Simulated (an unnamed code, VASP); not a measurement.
**Two plane-wave programs on SiC**

```xyz
4
Lattice="3.0157 0.0000 0.0000 -1.5078 2.6116 0.0000 0.0000 0.0000 5.1519" Properties=species:S:1:pos:R:3 pbc="T T T"
Si    0.0000    1.7411    0.0340
Si    1.5078    0.8705    2.6100
C     0.0000    1.7411    1.9495
C     1.5078    0.8705    4.5254
```

Alike in both runs: functional LDA; k mesh 12 × 12 × 6; occupations gaussian, width 0.05 eV; no spin polarisation.

The unnamed code relaxed the structure, and its values are those at the end. VASP's run is a single point on that final structure, the one shown.

|  | VASP | unnamed code |
| --- | --- | --- |
| version | VASP 6.6.1 | unnamed code |
| potentials or method | VASP PAW LDA potentials, release 64 (Si, C), cutoff 520 eV | scalar-relativistic, plane waves, PAW |
| valence electrons in the cell | 16 | 16 |

The unnamed code gave:

```
gap on the k mesh at the Fermi level (eV) : 1.82
least direct gap on the mesh (eV)         : 4.23
pressure (GPa)                            : 0.3
rms of the force components (eV/Å)        : 0.005
```

Problem. Estimate VASP's values.

Solution. gap on the k mesh at the Fermi level (eV): 1.80; least direct gap on the mesh (eV): 4.22; pressure (GPa): 0.7; rms of the force components (eV/Å): 0.004.

LDA's correlation is that of Perdew and Zunger in VASP and of Perdew and Wang (1992) in the unnamed code. The unnamed code's warnings: stress scf threshold loose.

Run times:

- unnamed code: 33 s of wall time on 1 thread of an Arm Neoverse N1, started by `dft run input.yaml --threads 1 --pin off --max-ram 2048MiB --backend cpu --events-out ev --progress --plain --runs-dir out`.

Each time is that of a single run on a shared host, so it is rough. The unnamed code's time covers its whole relaxation, of 4 steps. The unnamed code was a development build.
